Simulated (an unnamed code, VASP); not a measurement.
**One calculation of Sb2As, two programs**

```
Sb As
1.0
     1.74661    1.00840    6.76260
    -1.74661    1.00840    6.76260
     0.00000   -2.01681    6.76260
Sb As
2 1
Cartesian
  0.0000 0.0000 15.1834
  0.0000 0.0000 11.8663
  0.0000 0.0000 0.0000
```

Alike in both runs: task relaxation of cell and atoms; functional PBE; k mesh 6 × 6 × 6; occupations gaussian, width 0.1 eV; no spin polarisation.

|  | VASP | unnamed code |
| --- | --- | --- |
| version | VASP 6.6.1 | unnamed code |
| potentials or method | VASP PAW PBE potentials, release 64 (Sb, As) | scalar-relativistic, plane waves, PAW |
| plane-wave cutoff (eV) | 600 | 420 |
| valence electrons in the cell | 15 | 45 |

```csv
,VASP,unnamed code,unnamed code less VASP
"gap on the k mesh at the Fermi level, each at its own relaxed structure (eV)",none,none,-
relaxed volume (Å³/atom),26.72,26.70,-0.023
relaxed length of the cell vector where the two differ most in proportion (Å),6.236,6.238,+0.0012
```

A gap of «none» marks a metal or a gap that the smearing closes. VASP's potentials hold 15 valence electrons a cell and the unnamed code's 45, so a difference there can come from the potentials and not from the codes.

Neither program's run includes spin-orbit coupling.

Cost of the runs:

|  | VASP | unnamed code |
| --- | --- | --- |
| wall time | not given | 39 s |
| run on | 1 core | 1 thread |
| processor | Intel Xeon 8259CL | Intel Xeon 6975P-C (Granite Rapids) |
| launch command | `mpirun -np 1 vasp_std > vasp.out` | `dft run input.yaml --threads 1 --pin off --max-ram 2560MiB --backend cpu --events-out ev --progress --plain --runs-dir out` |

Each time is that of a single run on a shared host, so it is rough. The unnamed code's time covers its whole relaxation, of 14 steps. The unnamed code was a development build.
